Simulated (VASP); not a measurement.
# Ti3Sb4 (Pm-3m) in VASP: further runs

The runs below take Ti3Sb4 through single point, relaxation of cell and atoms, with PBE.

All numbers are computed with VASP 6.6.1; they aren't measurements. Logs are shortened: lines on timing, memory, paths and dates and some standing lists are left out, and cuts for length are marked.

## Step 1: The cell of the first run

Symmetry: Pm-3m, No. 221, cubic system. The conventional cell has a = 5.542 Å, b = 5.542 Å, c = 5.542 Å, α = 90.00°, β = 90.00°, γ = 90.00°. Within 3.7 Å of Ti (site symmetry 4/mmm) lie 6 Sb at 2.77 Å. Within 3.7 Å of Sb (site symmetry 4/mmm) lie 4 Ti at 2.77 Å. Within 3.7 Å of Sb (site symmetry m-3m) lie 6 Ti at 2.77 Å.

The cell was generated, and may not be a known phase.

## Step 2: Single point, PBE

The input, INCAR:

```
SYSTEM = Ti3Sb4
  ALGO = Normal
  EDIFF = 1E-6
  ENCUT = 520
  GGA = PE
  ISIF = 2
  ISMEAR = 0
  LASPH = .True.
  LCHARG = .True.
  LELF = .True.
  LREAL = .False.
  LVHAR = .True.
  LWAVE = .False.
  NBANDS = 37
  NELM = 100
  PREC = Accurate
  SIGMA = 0.1
```

The input, KPOINTS:

```
k-points
0
Gamma
  4 4 4
  0 0 0
```

The input, POSCAR:

```
Ti3Sb4
1.0
    5.5419277423      0.0000000000      0.0000000000
    0.0000000000      5.5419277423      0.0000000000
    0.0000000000      0.0000000000      5.5419277423
Ti Sb
3 4
Direct
    0.0000000000      0.5000000000      0.5000000000
    0.5000000000      0.0000000000      0.5000000000
    0.5000000000      0.5000000000      0.0000000000
    0.5000000000      0.0000000000      0.0000000000
    0.0000000000      0.5000000000      0.0000000000
    0.0000000000      0.0000000000      0.5000000000
    0.5000000000      0.5000000000      0.5000000000
```

Potentials or basis: VASP PAW PBE potentials, release 64 (Ti_sv, Sb).

On the command line:

```console
$ cat potpaw_PBE.64/Ti_sv/POTCAR potpaw_PBE.64/Sb/POTCAR > POTCAR
$ mpirun -np 1 vasp_std > vasp.out
```

OUTCAR:

```text
SYSTEM = Ti3Sb4
   EDIFF = 1E-6
   ENCUT = 520
   GGA = PE
   ISIF = 2
   ISMEAR = 0
   LASPH = .True.
   LREAL = .False.
   NELM = 100
   PREC = Accurate

 ion  position               nearest neighbor table
   1  0.000  0.500  0.500-   5 2.77   6 2.77   7 2.77   5 2.77   6 2.77   7 2.77
   2  0.500  0.000  0.500-   4 2.77   6 2.77   7 2.77   4 2.77   7 2.77   6 2.77
   3  0.500  0.500  0.000-   4 2.77   5 2.77   7 2.77   7 2.77   4 2.77   5 2.77
   4  0.500  0.000  0.000-   2 2.77   3 2.77   2 2.77   3 2.77
   5  0.000  0.500  0.000-   1 2.77   3 2.77   1 2.77   3 2.77
   6  0.000  0.000  0.500-   1 2.77   2 2.77   1 2.77   2 2.77
   7  0.500  0.500  0.500-   1 2.77   2 2.77   3 2.77   3 2.77   2 2.77   1 2.77

  LATTYP: Found a simple cubic cell.
 ALAT       =     5.5419277423

  Lattice vectors:

 A1 = (   5.5419277423,   0.0000000000,   0.0000000000)
 A2 = (   0.0000000000,   5.5419277423,   0.0000000000)
 A3 = (   0.0000000000,   0.0000000000,   5.5419277423)

Analysis of symmetry for initial positions (statically):
=====================================================================
 Subroutine PRICEL returns:
 Original cell was already a primitive cell.

 Routine SETGRP: Setting up the symmetry group for a
 simple cubic supercell.

 Subroutine GETGRP returns: Found 48 space group operations
 (whereof 48 operations were pure point group operations)
 out of a pool of 48 trial point group operations.

The static configuration has the point symmetry O_h .

Analysis of symmetry for dynamics (positions and initial velocities):
=====================================================================
 Subroutine PRICEL returns:
 Original cell was already a primitive cell.

 Routine SETGRP: Setting up the symmetry group for a
 simple cubic supercell.

 Subroutine GETGRP returns: Found 48 space group operations
 (whereof 48 operations were pure point group operations)
 out of a pool of 48 trial point group operations.

The dynamic configuration has the point symmetry O_h .

 Subroutine INISYM returns: Found 48 space group operations
 (whereof 48 operations are pure point group operations),
 and found     1 'primitive' translations

----------------------------------------------------------------------------------------

                                     Primitive cell

[... 87 lines left out ...]
   EDIFFG = 0.1E-04   stopping-criterion for IOM
   NSW    =      0    number of steps for IOM
   IBRION =     -1    ionic relax: 0-MD 1-quasi-New 2-CG
   NFREE  =      0    steps in history (QN), initial steepest desc. (CG)
   ISIF   =      2    stress and relaxation
   ISYM   =      2    0-nonsym 1-usesym 2-fastsym
   POTIM  = 0.5000    time-step for ionic-motion
   TEBEG  =    0.0;   TEEND  =   0.0 temperature during run
   PSTRESS=    0.0 pullay stress
   NELECT =      56.0000    total number of electrons
   NUPDOWN=      -1.0000    fix difference up-down
   EMIN   =  10.00;   EMAX   =-10.00  energy-range for DOS
   EFERMI =   0.00;   METHOD = LEGACY
   ISMEAR =     0;   SIGMA  =   0.10  broadening in eV -4-tet -1-fermi 0-gaus
   EFERMI_NEDOS =   21; number of points for ismear=-14 and -15
   IALGO  =     38    algorithm
   IMIX   =      4    mixing-type and parameters
     AMIX     =   0.40;   BMIX     =  1.00
     AMIX_MAG =   1.60;   BMIX_MAG =  1.00
  volume/ion in A,a.u.               =      24.32       164.09
  Fermi-wavevector in a.u.,A,eV,Ry     =   1.130169  2.135709 17.378470  1.277282
  Thomas-Fermi vector in A             =   2.266864
   LORBIT       =      0    0 simple, 1 ext, 2 COOP (PROOUT), +10 PAW based schemes
   GGA     = PE    functional components
   LHFCALC =     F    Hartree Fock is set to
   AEXX    =    0.0000 exact exchange contribution
   IVDW    =     0    specifies the selected vdW correction
   LEPSILON=     F    determine dielectric tensor
   LRPA    =     F    only Hartree local field effects (RPA)
 non-spin polarized calculation
 Gauss-broadening in eV      SIGMA  =   0.10
  energy-cutoff  :      520.00
  volume of cell :      170.21
 maximum number of plane-waves:      4632
 NGX is ok and might be reduce to    42

 number of electron      55.9999986 magnetization

 Free energy of the ion-electron system (eV)
  ---------------------------------------------------
  ext. energy  EPLUGINS =         0.00000000
  ---------------------------------------------------
  free energy    TOTEN  =       -41.56895071 eV

  energy without entropy =      -41.52876017  energy(sigma->0) =      -41.54885544

 E-fermi :   7.6980     XC(G=0): -10.1935

 val. band max:        7.6370123742   @ k =   0.5000   0.0000   0.0000
 cond. band min:       7.7215899421   @ k =   0.5000   0.5000   0.2500
 fundamental gap:      0.0845775679
 Fermi energy:         7.6980186766

 k-point     1 :       0.0000    0.0000    0.0000
  band No.  band energies     occupation
      1     -49.8620      2.00000
      2     -49.8591      2.00000
      3     -49.8591      2.00000
      4     -26.2467      2.00000
      5     -26.2467      2.00000
      6     -26.2467      2.00000
[... 389 lines left out ...]
     36      10.4251      0.00000
     37      10.4251      0.00000

------------------------ aborting loop because EDIFF is reached ----------------------------------------

  FORCE on cell =-STRESS in cart. coord.  units (eV):
  Direction    XX          YY          ZZ          XY          YZ          ZX
  --------------------------------------------------------------------------------------
  -------------------------------------------------------------------------------------
  Total       -0.1355701     -0.1355701     -0.1355701      0.0000000      0.0000000      0.0000000
  in kB       -1.2761208     -1.2761208     -1.2761208      0.0000000      0.0000000      0.0000000
  external PRESSURE =      -1.2761208 kB  Pullay stress =       0.0000000 kB

 VOLUME and BASIS-vectors are now :
 -----------------------------------------------------------------------------
  energy-cutoff  :      520.00
  volume of cell :      170.21
      direct lattice vectors                 reciprocal lattice vectors
     5.541927742  0.000000000  0.000000000     0.180442627  0.000000000  0.000000000
     0.000000000  5.541927742  0.000000000     0.000000000  0.180442627  0.000000000
     0.000000000  0.000000000  5.541927742     0.000000000  0.000000000  0.180442627

 POSITION                                       TOTAL-FORCE (eV/Angst)
 -----------------------------------------------------------------------------------
      0.00000      2.77096      2.77096         0.000000      0.000000      0.000000
      2.77096      0.00000      2.77096         0.000000      0.000000      0.000000
      2.77096      2.77096      0.00000         0.000000      0.000000      0.000000
      2.77096      0.00000      0.00000         0.000000      0.000000      0.000000
      0.00000      2.77096      0.00000         0.000000      0.000000      0.000000
      0.00000      0.00000      2.77096         0.000000      0.000000      0.000000
      2.77096      2.77096      2.77096         0.000000      0.000000      0.000000
 -----------------------------------------------------------------------------------
    total drift:                                0.000000     -0.000000     -0.000000

  FREE ENERGIE OF THE ION-ELECTRON SYSTEM (eV)
  ---------------------------------------------------
  free  energy   TOTEN  =       -41.5689507063 eV

  energy  without entropy=      -41.5287601720  energy(sigma->0) =      -41.54885544
```

stdout:

```text
POSCAR found type information on POSCAR TiSb
 POSCAR found :  2 types and       7 ions
 scaLAPACK will be used
 LDA part: xc-table for (Slater+PW92), standard interpolation
 POSCAR, INCAR and KPOINTS ok, starting setup
 FFT: planning ... GRIDC
 FFT: planning ... GRID_SOFT
 FFT: planning ... GRID
 WAVECAR not read
 entering main loop
```

It took 82 s on 1 thread of Intel Xeon 8481C, shared host; peak memory 0.27 GiB.

What came out:

| Property | Result |
| --- | --- |
| Free energy | -41.5690 eV |
| Pressure | -0.1 GPa |
| Band gap on the k mesh | zero (bands 28 and 29 overlap by 0.99 eV) |

Levels at points of the mesh, in eV from the Fermi level:
| k point | band 25 | band 26 | band 27 | band 28 | band 29 | band 30 | band 31 | band 32 |
| --- | --- | --- | --- | --- | --- | --- | --- | --- |
| (0.00, 0.00, 0.00) | -1.08 | -0.83 | -0.83 | -0.83 | 0.09 | 0.09 | 0.19 | 0.19 |
| (0.50, 0.00, 0.00) | -0.96 | -0.75 | -0.75 | -0.66 | -0.66 | -0.06 | 0.16 | 0.91 |
| (0.50, 0.50, 0.00) | -2.29 | -2.28 | -2.19 | 0.33 | 0.46 | 0.76 | 0.76 | 1.07 |
| (0.50, 0.50, 0.50) | -2.35 | -2.35 | -0.23 | -0.23 | 0.67 | 0.67 | 0.67 | 0.92 |

Caveat: spin-orbit coupling is left out, which moves the levels of the heavy elements.

## Step 3: Single point, PBE

This run uses another cell than the first one, of 24.83 Å³/atom.

The input, INCAR:

```
SYSTEM = Ti3Sb4
PREC = Accurate
ENCUT = 520
EDIFF = 1E-7
ISMEAR = 0
SIGMA = 0.1
LREAL = .FALSE.
LASPH = .TRUE.
NELM = 60
ALGO = Normal
ISIF = 2
LWAVE = .FALSE.
LCHARG = .FALSE.
GGA = PE
NBANDS = 37
```

The input, KPOINTS:

```
regular mesh
0
G
  4 4 4
  0 0 0
```

Edit POSCAR of step 2 so:

```diff
@@ -2,5 +2,5 @@
 1.0
-    5.5419277423      0.0000000000      0.0000000000
-    0.0000000000      5.5419277423      0.0000000000
-    0.0000000000      0.0000000000      5.5419277423
+    5.5808253000      0.0000000000      0.0000000000
+    0.0000000000      5.5808253000      0.0000000000
+    0.0000000000      0.0000000000      5.5808253000
 Ti Sb
```

Potentials or basis: VASP PAW PBE potentials, release 64 (Ti_sv, Sb).

On the command line:

```console
$ cat potpaw_PBE.64/Ti_sv/POTCAR potpaw_PBE.64/Sb/POTCAR > POTCAR
$ mpirun -np 1 vasp_std > vasp.out
```

Wall time 1.7 min (1 thread of Intel Xeon 8481C, shared host); peak memory 0.28 GiB.

Results (log left out):

```yaml
Free_energy: -41.5495 eV
Pressure: -1.6 GPa
Band_gap_on_the_k_mesh: zero (bands 28 and 29 overlap by 0.98 eV)
```

Levels at points of the mesh, in eV from the Fermi level:
| k point | band 24 | band 25 | band 26 | band 27 | band 28 | band 29 | band 30 | band 31 | band 32 | band 33 |
| --- | --- | --- | --- | --- | --- | --- | --- | --- | --- | --- |
| (0.00, 0.00, 0.00) | -1.09 | -1.09 | -0.82 | -0.82 | -0.82 | 0.08 | 0.08 | 0.19 | 0.19 | 0.19 |
| (0.50, 0.00, 0.00) | -0.99 | -0.94 | -0.73 | -0.73 | -0.66 | -0.66 | -0.05 | 0.14 | 0.88 | 0.88 |
| (0.50, 0.50, 0.00) | -2.25 | -2.25 | -2.21 | -2.15 | 0.32 | 0.45 | 0.73 | 0.73 | 1.02 | 1.07 |
| (0.50, 0.50, 0.50) | -2.31 | -2.31 | -2.31 | -0.22 | -0.22 | 0.65 | 0.65 | 0.65 | 0.89 | 0.89 |

Caveat: spin-orbit coupling is left out, which moves the levels of the heavy elements.

## Step 4: Single point, PBE

The input, INCAR:

```
SYSTEM = Ti3Sb4
  PREC = Accurate
  ENCUT = 520
  EDIFF = 1E-6
  ISMEAR = 0
  SIGMA = 0.1
  LREAL = .FALSE.
  LASPH = .TRUE.
  NELM = 100
  ALGO = Normal
  ISIF = 2
  LWAVE = .FALSE.
  LCHARG = .FALSE.
  GGA = PE
  NBANDS = 37
```

The input, KPOINTS:

```
regular mesh
0
G
  8 8 8
  0 0 0
```

Edit POSCAR of step 3 so:

```diff
@@ -2,5 +2,5 @@
 1.0
-    5.5808253000      0.0000000000      0.0000000000
-    0.0000000000      5.5808253000      0.0000000000
-    0.0000000000      0.0000000000      5.5808253000
+    5.5419277423      0.0000000000      0.0000000000
+    0.0000000000      5.5419277423      0.0000000000
+    0.0000000000      0.0000000000      5.5419277423
 Ti Sb
```

On the command line:

```console
$ cat potpaw_PBE.64/Ti_sv/POTCAR potpaw_PBE.64/Sb/POTCAR > POTCAR
$ mpirun -np 1 vasp_std > vasp.out
```

Wall time 4.3 min (1 thread of Intel Xeon 8481C, shared host); peak memory 0.37 GiB.

The run converged. Its results:

* Free energy: -41.5866 eV
* Pressure: -0.1 GPa
* Band gap on the k mesh: zero (bands 28 and 29 overlap by 0.98 eV)

Levels at points of the mesh, in eV from the Fermi level:
| k point | band 26 | band 27 | band 28 | band 29 | band 30 | band 31 |
| --- | --- | --- | --- | --- | --- | --- |
| (0.00, 0.00, 0.00) | -0.75 | -0.75 | -0.75 | 0.16 | 0.16 | 0.25 |
| (0.50, 0.00, 0.00) | -0.68 | -0.68 | -0.59 | -0.59 | 0.00 | 0.22 |
| (0.50, 0.50, 0.00) | -2.20 | -2.12 | 0.39 | 0.52 | 0.82 | 0.82 |
| (0.50, 0.50, 0.50) | -2.28 | -0.16 | -0.16 | 0.73 | 0.73 | 0.73 |

Caveat: spin-orbit coupling is left out, which moves the levels of the heavy elements.

## Step 5: Relaxation of cell and atoms, PBE

This run uses another cell than the first one, of 24.83 Å³/atom.

The input, INCAR:

```
PREC     = Accurate       # precision mode
ENCUT    = 600            # plane-wave cutoff, eV
EDIFF    = 1E-6           # SCF threshold, eV
ISMEAR   = 0              # smearing method
SIGMA    = 0.1            # smearing width, eV
LREAL    = F              # projectors in reciprocal space
LASPH    = T              # aspherical terms in the spheres
NELM     = 80             # most SCF steps
ALGO     = Normal         # electronic algorithm
ISIF     = 3              # what is computed and relaxed
LWAVE    = F              # write WAVECAR
LCHARG   = F              # write CHGCAR
GGA      = PE             # functional
IBRION   = 2              # ionic algorithm
NSW      = 90             # ionic steps
EDIFFG   = -0.04          # ionic threshold
```

The input, KPOINTS:

```
regular mesh
0
Gamma
  4 4 4
```

Edit POSCAR of step 4 so:

```diff
@@ -2,5 +2,5 @@
 1.0
-    5.5419277423      0.0000000000      0.0000000000
-    0.0000000000      5.5419277423      0.0000000000
-    0.0000000000      0.0000000000      5.5419277423
+    5.5808253000      0.0000000000      0.0000000000
+    0.0000000000      5.5808253000      0.0000000000
+    0.0000000000      0.0000000000      5.5808253000
 Ti Sb
```

On the command line:

```console
$ cat potpaw_PBE.64/Ti_sv/POTCAR potpaw_PBE.64/Sb/POTCAR > POTCAR
$ mpirun -np 1 vasp_std > vasp.out
```

It took 3.9 min on 1 thread of Intel Xeon 8481C, shared host; peak memory 0.37 GiB.

It converged, with:

- Free energy: -41.5698 eV
- Relaxed volume: 24.28 Å³/atom
- Relaxed cell: a = 5.539 Å, b = 5.539 Å, c = 5.539 Å, α = 90.00°, β = 90.00°, γ = 90.00°
- Space group after relaxing (to 0.1 Å): Pm-3m (No. 221)
- Energy gained by relaxing: 2.9 meV/atom
- Ionic steps: 3
- Pressure after relaxing: 0.0 GPa
- Band gap on the k mesh: zero (bands 28 and 29 overlap by 0.99 eV)

The path:
| step | energy change (eV) | largest force (eV/Å) | pressure (GPa) | volume (Å³) |
| --- | --- | --- | --- | --- |
| 1 | 0.0000 | 0.0000 | -1.63 | 173.82 |
| 2 | -0.0119 | 0.0000 | 1.12 | 167.53 |
| 3 | -0.0202 | 0.0000 | 0.00 | 169.94 |

Final structure:
```
CELL_PARAMETERS angstrom
5.53900 0.00000 0.00000
0.00000 5.53900 0.00000
0.00000 0.00000 5.53900
ATOMIC_POSITIONS crystal
Ti 0.00000 0.50000 0.50000
Ti 0.50000 0.00000 0.50000
Ti 0.50000 0.50000 0.00000
Sb 0.50000 0.00000 0.00000
Sb 0.00000 0.50000 0.00000
Sb 0.00000 0.00000 0.50000
Sb 0.50000 0.50000 0.50000
```

Levels at points of the mesh, in eV from the Fermi level:
```csv
k point,band 25,band 26,band 27,band 28,band 29,band 30,band 31,band 32
"(0.00, 0.00, 0.00)",-1.08,-0.83,-0.83,-0.83,0.09,0.09,0.19,0.19
"(0.50, 0.00, 0.00)",-0.97,-0.75,-0.75,-0.66,-0.66,-0.06,0.16,0.91
"(0.50, 0.50, 0.00)",-2.30,-2.28,-2.19,0.33,0.46,0.76,0.76,1.08
"(0.50, 0.50, 0.50)",-2.35,-2.35,-0.23,-0.23,0.67,0.67,0.67,0.93
```

Caveat: spin-orbit coupling is left out, which moves the levels of the heavy elements.

## Step 6: Single point, PBE, collinear spin

The input, INCAR:

```
SYSTEM = Ti3Sb4
PREC = Accurate
ENCUT = 520
EDIFF = 1E-6
ISMEAR = 0
SIGMA = 0.1
LREAL = .FALSE.
LASPH = .TRUE.
NELM = 150
ALGO = Normal
ISIF = 2
LWAVE = .FALSE.
LCHARG = .FALSE.
ISPIN = 2
MAGMOM = 1 1 1 0 0 0 0
LORBIT = 11
LMAXMIX = 4
GGA = PE
NBANDS = 41
```

The input, KPOINTS:

```
regular mesh
0
G
  4 4 4
  0 0 0
```

Edit POSCAR of step 5 so:

```diff
@@ -2,5 +2,5 @@
 1.0
-    5.5808253000      0.0000000000      0.0000000000
-    0.0000000000      5.5808253000      0.0000000000
-    0.0000000000      0.0000000000      5.5808253000
+    5.5419277423      0.0000000000      0.0000000000
+    0.0000000000      5.5419277423      0.0000000000
+    0.0000000000      0.0000000000      5.5419277423
 Ti Sb
```

Potentials or basis: VASP PAW PBE potentials, release 64 (Ti_sv, Sb).

On the command line:

```console
$ cat potpaw_PBE.64/Ti_sv/POTCAR potpaw_PBE.64/Sb/POTCAR > POTCAR
$ mpirun -np 1 vasp_std > vasp.out
```

Wall time 2.9 min (1 thread of Intel Xeon 8481C, shared host); peak memory 0.36 GiB.

The run converged. Its results:

```
Free energy                                           : -41.5690 eV
Pressure                                              : -0.1 GPa
Net moment                                            : 0.25 μB per cell
Site moments                                          : Ti +0.07; Sb -0.00, -0.01 (each value once) μB
Valence electrons inside the program's atomic spheres : Ti 10.21; Sb 2.49, 2.58 (each value once)
```

Levels at points of the mesh, in eV from the Fermi level:
Spin up:
| k point | band 26 | band 27 | band 28 | band 29 | band 30 | band 31 |
| --- | --- | --- | --- | --- | --- | --- |
| (0.00, 0.00, 0.00) | -0.83 | -0.83 | -0.83 | 0.08 | 0.08 | 0.15 |
| (0.50, 0.00, 0.00) | -0.76 | -0.76 | -0.67 | -0.67 | -0.10 | 0.14 |
| (0.50, 0.50, 0.00) | -2.29 | -2.19 | 0.29 | 0.42 | 0.73 | 0.73 |
| (0.50, 0.50, 0.50) | -2.36 | -0.25 | -0.25 | 0.63 | 0.63 | 0.63 |
Spin down:
```csv
k point,band 26,band 27,band 28,band 29,band 30,band 31
"(0.00, 0.00, 0.00)",-0.83,-0.83,-0.83,0.12,0.12,0.24
"(0.50, 0.00, 0.00)",-0.72,-0.72,-0.65,-0.65,-0.02,0.18
"(0.50, 0.50, 0.00)",-2.26,-2.17,0.37,0.51,0.80,0.80
"(0.50, 0.50, 0.50)",-2.33,-0.19,-0.19,0.71,0.71,0.71
```

Caveat: spin-orbit coupling is left out, which moves the levels of the heavy elements.

## Step 7: Summary

| task | spin | cell | k mesh | cutoff (eV) | gap on the mesh (eV) | pressure (GPa) |
| --- | --- | --- | --- | --- | --- | --- |
| single point | off | a = 5.542 Å, 7 atoms | 4 × 4 × 4 | 520 | none | -0.1 |
| single point | off | a = 5.581 Å, 7 atoms | 4 × 4 × 4 | 520 | none | -1.6 |
| single point | off | a = 5.542 Å, 7 atoms | 8 × 8 × 8 | 520 | none | -0.1 |
| relaxation of cell and atoms | off | relaxed from a = 5.581 Å, 7 atoms | 4 × 4 × 4 | 600 | none | 0.0 |
| single point | collinear | a = 5.542 Å, 7 atoms | 4 × 4 × 4 | 520 | none | -0.1 |

Alike in all rows: level PBE; potentials or basis VASP PAW PBE potentials, release 64 (Ti_sv, Sb); smearing gaussian 0.1 eV.

Caveats: spin-orbit coupling is left out, which moves the levels of the heavy elements.

Absolute energies hang on the potentials; compare differences alone.

The gap in the log of VASP goes by the Fermi energy; the results here count the filled bands.